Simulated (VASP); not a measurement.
# Rh (Cmcm) in VASP: a series of runs

Runs on Rh. Level: PBEsol. Tasks: single point.

Everything below comes from runs of VASP 6.6.1. Logs are shortened: lines on timing, memory, paths and dates and some standing lists are left out, and cuts for length are marked.

## 1. The cell of the first run

It takes space group Cmcm (No. 63, orthorhombic). The conventional cell has a = 2.627 Å, b = 4.209 Å, c = 9.688 Å, α = 90.00°, β = 90.00°, γ = 90.00°. Rh (site symmetry 2/m) has 12 Rh at 2.48 to 2.84 Å within 3.3 Å. Rh (site symmetry m2m) has 12 Rh at 2.48 to 2.84 Å within 3.3 Å.

## 2. Single point, PBEsol

INCAR

```
ALGO = Fast
EDIFF = 1E-6
ENCUT = 520
GGA = PS
ISIF = 2
ISMEAR = 0
LASPH = T
LCHARG = F
LREAL = F
LWAVE = F
NBANDS = 38
NELM = 100
PREC = Accurate
SIGMA = 0.15
```

KPOINTS

```
k-points
0
Gamma
  18 18 6
```

POSCAR

```
Rh
1.0
    2.6266020533      0.0000000000      0.0000000000
   -1.3133010266      2.1046284379      0.0000000000
    0.0000000000      0.0000000000      9.6875371721
Rh
4
Direct
    0.0000000000      0.0000000000      0.0000000000
    0.3333333333      0.6666666667      0.2500000000
    0.0000000000      0.0000000000      0.5000000000
    0.6666666667      0.3333333333      0.7500000000
```

Potentials or basis: VASP PAW PBE potentials, release 64 (Rh_pv).

Started as:

```
cat potpaw_PBE.64/Rh_pv/POTCAR > POTCAR
mpirun -np 1 vasp_std > vasp.out
```

OUTCAR:

```text
EDIFF = 1E-6
   ENCUT = 520
   GGA = PS
   ISIF = 2
   ISMEAR = 0
   LASPH = T
   LREAL = F
   NELM = 100
   PREC = Accurate

 ion  position               nearest neighbor table
   1  0.000  0.000  0.000-   2 2.80   4 2.80   4 2.84   2 2.84   4 2.84   2 2.84
   2  0.333  0.667  0.250-   1 2.80   3 2.80   1 2.84   3 2.84   1 2.84   3 2.84
   3  0.000  0.000  0.500-   2 2.80   4 2.80   4 2.84   2 2.84   4 2.84   2 2.84
   4  0.667  0.333  0.750-   1 2.80   3 2.80   1 2.84   3 2.84   1 2.84   3 2.84

  Warning from LATTYP: Monoclinic adjustment (A1->A3, A2->A1, A3->A2)!
  LATTYP: Found a base centered orthorhombic cell.
 ALAT       =     2.6266020533
 B/A-ratio  =     1.6025483840
 C/A-ratio  =     3.6882393966

  Lattice vectors:

 A1 = (   1.3133010266,  -2.1046284379,   0.0000000000)
 A2 = (   1.3133010267,   2.1046284379,   0.0000000000)
 A3 = (   0.0000000000,   0.0000000000,   9.6875371721)

Analysis of symmetry for initial positions (statically):
=====================================================================
 Subroutine PRICEL returns:
 Original cell was already a primitive cell.

 Routine SETGRP: Setting up the symmetry group for a
 base centered orthorhombic supercell.

 Subroutine GETGRP returns: Found  8 space group operations
 (whereof  4 operations were pure point group operations)
 out of a pool of  8 trial point group operations.

The static configuration has the point symmetry C_2h.
 The point group associated with its full space group is D_2h.

Analysis of symmetry for dynamics (positions and initial velocities):
=====================================================================
 Subroutine PRICEL returns:
 Original cell was already a primitive cell.

 Routine SETGRP: Setting up the symmetry group for a
 base centered orthorhombic supercell.

 Subroutine GETGRP returns: Found  8 space group operations
 (whereof  4 operations were pure point group operations)
 out of a pool of  8 trial point group operations.

The dynamic configuration has the point symmetry C_2h.
 The point group associated with its full space group is D_2h.

 Subroutine INISYM returns: Found  8 space group operations
 (whereof  4 operations are pure point group operations),
 and found     1 'primitive' translations

----------------------------------------------------------------------------------------

                                     Primitive cell

  volume of cell :      53.5529

  direct lattice vectors                    reciprocal lattice vectors
     2.626602053  0.000000000  0.000000000     0.380720025  0.237571626  0.000000000
    -1.313301027  2.104628438  0.000000000     0.000000000  0.475143252  0.000000000
     0.000000000  0.000000000  9.687537172     0.000000000  0.000000000  0.103225410

  length of vectors
     2.626602053  2.480770132  9.687537172     0.448762760  0.475143252  0.103225410

  position of ions in fractional coordinates (direct lattice)
     0.000000000  0.000000000  0.000000000
     0.333333333  0.666666667  0.250000000
     0.000000000  0.000000000  0.500000000
     0.666666667  0.333333333  0.750000000

  ion indices of the primitive-cell ions
   primitive index   ion index
                 1           1
                 2           2
                 3           3
                 4           4

----------------------------------------------------------------------------------------

 KPOINTS: k-points

Automatic generation of k-mesh.
 Grid dimensions read from file:
 generate k-points for:   18   18    6

 Generating k-lattice:

  Cartesian coordinates                     Fractional coordinates (reciprocal lattice)
     0.021151113  0.013198424  0.000000000     0.055555556 -0.000000000  0.000000000
     0.000000000  0.026396847  0.000000000     0.000000000  0.055555556  0.000000000
     0.000000000  0.000000000  0.017204235     0.000000000  0.000000000  0.166666667

  Length of vectors
     0.024931264  0.026396847  0.017204235

  Shift w.r.t. Gamma in fractional coordinates (k-lattice)
     0.000000000  0.000000000  0.000000000

 Subroutine IBZKPT returns following result:
 ===========================================

 Found    364 irreducible k-points:

 Following reciprocal coordinates:
            Coordinates               Weight
  0.000000  0.000000  0.000000      1.000000
  0.055556 -0.000000  0.000000      4.000000
  0.111111 -0.000000  0.000000      4.000000
  0.166667 -0.000000  0.000000      4.000000
  0.222222 -0.000000  0.000000      4.000000
  0.277778 -0.000000  0.000000      4.000000
[... 16 lines left out ...]
 -0.333333  0.055556  0.000000      4.000000
 -0.277778  0.055556  0.000000      4.000000
 [... further k-points ...]
   k-points           NKPTS =    364   k-points in BZ     NKDIM =    364   number of bands    NBANDS=     38
   number of dos      NEDOS =    301   number of ions     NIONS =      4
   total plane-waves  NPLWV =  25920
   dimension x,y,z NGX =    20 NGY =   18 NGZ =   72
   dimension x,y,z NGXF=    40 NGYF=   36 NGZF=  144
   ions per type =               4
   NGX,Y,Z   is equivalent  to a cutoff of  12.66, 12.06, 12.36 a.u.
   NGXF,Y,Z  is equivalent  to a cutoff of  25.32, 24.12, 24.71 a.u.
 SYSTEM =  unknown system
   PREC   = accura    normal or accurate (medium, high low for compatibility)
   ISTART =      0    job   : 0-new  1-cont  2-samecut
   ICHARG =      2    charge: 1-file 2-atom 10-const
   ISPIN  =      1    spin polarized calculation?
   LNONCOLLINEAR =      F non collinear calculations
   LSORBIT =      F    spin-orbit coupling
   LASPH  =      T    aspherical Exc in radial PAW
   ENCUT  =  520.0 eV  38.22 Ry    6.18 a.u.   4.88  4.61 18.01*2*pi/ulx,y,z
   NELM   =    100;   NELMIN=  2; NELMDL= -5     # of ELM steps
   EDIFF  = 0.1E-05   stopping-criterion for ELM
   LREAL  =      F    real-space projection
   EDIFFG = 0.1E-04   stopping-criterion for IOM
   NSW    =      0    number of steps for IOM
   IBRION =     -1    ionic relax: 0-MD 1-quasi-New 2-CG
   NFREE  =      0    steps in history (QN), initial steepest desc. (CG)
   ISIF   =      2    stress and relaxation
   ISYM   =      2    0-nonsym 1-usesym 2-fastsym
   POTIM  = 0.5000    time-step for ionic-motion
   TEBEG  =    0.0;   TEEND  =   0.0 temperature during run
   PSTRESS=    0.0 pullay stress
   NELECT =      60.0000    total number of electrons
   NUPDOWN=      -1.0000    fix difference up-down
   EMIN   =  10.00;   EMAX   =-10.00  energy-range for DOS
   EFERMI =   0.00;   METHOD = LEGACY
   ISMEAR =     0;   SIGMA  =   0.15  broadening in eV -4-tet -1-fermi 0-gaus
   EFERMI_NEDOS =   21; number of points for ismear=-14 and -15
   IALGO  =     68    algorithm
   IMIX   =      4    mixing-type and parameters
     AMIX     =   0.40;   BMIX     =  1.00
     AMIX_MAG =   1.60;   BMIX_MAG =  1.00
  volume/ion in A,a.u.               =      13.39        90.35
  Fermi-wavevector in a.u.,A,eV,Ry     =   1.700321  3.213141 39.335681  2.891091
  Thomas-Fermi vector in A             =   2.780477
   LORBIT       =      0    0 simple, 1 ext, 2 COOP (PROOUT), +10 PAW based schemes
   GGA     = PS    functional components
   LHFCALC =     F    Hartree Fock is set to
   AEXX    =    0.0000 exact exchange contribution
   IVDW    =     0    specifies the selected vdW correction
   LEPSILON=     F    determine dielectric tensor
   LRPA    =     F    only Hartree local field effects (RPA)
 non-spin polarized calculation
 RMM-DIIS sequential band-by-band and
 Gauss-broadening in eV      SIGMA  =   0.15
  energy-cutoff  :      520.00
  volume of cell :       53.55
 maximum number of plane-waves:      1462
   NGX =  9   NGY =  9   NGZ = 37

 number of electron      60.0000001 magnetization

 Free energy of the ion-electron system (eV)
  ---------------------------------------------------
  ext. energy  EPLUGINS =         0.00000000
  ---------------------------------------------------
  free energy    TOTEN  =       -31.12818586 eV

  energy without entropy =      -31.06218060  energy(sigma->0) =      -31.09518323

 E-fermi :  12.2137     XC(G=0): -14.3529

 val. band max:       12.2126400132   @ k =   0.0000   0.5000   0.1667
 cond. band min:      12.2172565470   @ k =   0.2778  -0.0000   0.1667
 fundamental gap:      0.0046165338
 Fermi energy:        12.2136833097

 k-point     1 :       0.0000    0.0000    0.0000
  band No.  band energies     occupation
      1     -34.6308      2.00000
      2     -34.3859      2.00000
      3     -34.3809      2.00000
      4     -34.1288      2.00000
      5     -34.0883      2.00000
      6     -34.0733      2.00000
[... 30 lines left out ...]
     37      18.6886      0.00000
     38      24.3651      0.00000

 k-point     2 :       0.0556   -0.0000    0.0000
  band No.  band energies     occupation
      1     -34.6233      2.00000
      2     -34.3829      2.00000
      3     -34.3781      2.00000
      4     -34.1278      2.00000
      5     -34.1127      2.00000
      6     -34.0964      2.00000
[... 30 lines left out ...]
     37      18.6837      0.00000
     38      24.4551      0.00000

 k-point     3 :       0.1111   -0.0000    0.0000
  band No.  band energies     occupation
      1     -34.6015      2.00000
      2     -34.3769      2.00000
      3     -34.3730      2.00000
      4     -34.1991      2.00000
      5     -34.1754      2.00000
      6     -34.1662      2.00000
[... 30 lines left out ...]
     37      18.6729      0.00000
     38      24.8246      0.00000

 k-point     4 :       0.1667   -0.0000    0.0000
  band No.  band energies     occupation
      1     -34.5677      2.00000
      2     -34.3937      2.00000
      3     -34.3913      2.00000
      4     -34.3353      2.00000
      5     -34.3039      2.00000
      6     -34.2706      2.00000
[... 30 lines left out ...]
     37      18.6696      0.00000
     38      25.2635      0.00000
[... 703 lines left out ...]
      4     -34.8436      2.00000
      5     -34.3934      2.00000
      6     -34.2653      2.00000
[... 30 lines left out ...]
     37      19.8958      0.00000
     38      23.3899      0.00000

 k-point    23 :      -0.3333    0.0556    0.0000
  band No.  band energies     occupation
      1     -34.7437      2.00000
      2     -34.7262      2.00000
      3     -34.7162      2.00000
      4     -34.6921      2.00000
      5     -34.4436      2.00000
      6     -34.2773      2.00000
[... 30 lines left out ...]
     37      18.9400      0.00000
     38      25.1333      0.00000

 k-point    24 :      -0.2778    0.0556    0.0000
  band No.  band energies     occupation
      1     -34.5753      2.00000
      2     -34.5669      2.00000
      3     -34.5489      2.00000
      4     -34.5236      2.00000
      5     -34.4905      2.00000
      6     -34.2916      2.00000
[... 30 lines left out ...]
     37      18.7586      0.00000
     38      25.9665      0.00000

 [... further k-points ...]

------------------------ aborting loop because EDIFF is reached ----------------------------------------

  FORCE on cell =-STRESS in cart. coord.  units (eV):
  Direction    XX          YY          ZZ          XY          YZ          ZX
  --------------------------------------------------------------------------------------
  -------------------------------------------------------------------------------------
  Total        6.4158067     17.9543040     -8.9851322      0.0000000     -0.0000000      0.0000000
  in kB      191.9458643    537.1505937   -268.8140458      0.0000000     -0.0000000      0.0000000
  external PRESSURE =     153.4274707 kB  Pullay stress =       0.0000000 kB

 VOLUME and BASIS-vectors are now :
 -----------------------------------------------------------------------------
  energy-cutoff  :      520.00
  volume of cell :       53.55
      direct lattice vectors                 reciprocal lattice vectors
     2.626602053  0.000000000  0.000000000     0.380720025  0.237571626  0.000000000
    -1.313301027  2.104628438  0.000000000     0.000000000  0.475143252  0.000000000
     0.000000000  0.000000000  9.687537172     0.000000000  0.000000000  0.103225410

 POSITION                                       TOTAL-FORCE (eV/Angst)
 -----------------------------------------------------------------------------------
      0.00000      0.00000      0.00000         0.000000      0.000000      0.000000
     -0.00000      1.40309      2.42188         0.000000      0.069547     -0.000000
      0.00000      0.00000      4.84377         0.000000      0.000000      0.000000
      1.31330      0.70154      7.26565        -0.000000     -0.069547     -0.000000
 -----------------------------------------------------------------------------------
    total drift:                                0.000000     -0.000000      0.000000

  FREE ENERGIE OF THE ION-ELECTRON SYSTEM (eV)
  ---------------------------------------------------
  free  energy   TOTEN  =       -31.1281858631 eV

  energy  without entropy=      -31.0621806049  energy(sigma->0) =      -31.09518323
```

Wall time 7.1 min (1 thread of Intel Xeon Platinum 8488C (Sapphire Rapids), shared host); peak memory 0.55 GiB.

What came out:

| Property | Result |
| --- | --- |
| Free energy | -31.1282 eV |
| Pressure | 15.3 GPa |
| Largest force | 0.070 eV/Å |
| Band gap on the k mesh | zero (bands 30 and 31 overlap by 3.03 eV) |

Forces on the atoms (eV/Å):
```
Rh   0.000  0.000  0.000
Rh   0.000  0.070  0.000
Rh   0.000  0.000  0.000
Rh   0.000 -0.070  0.000
```

Caveat: the cell differs from its parent crystal (strain +e along x and -e along y +0.0367, strain +e along z and -e/2 along x and y +0.1100); the stress differs along the axes, from -27 to 54 GPa; the PAW data sets were made with another functional, which shifts forces and pressure a little.

(Part 1 of 2 ends here.)
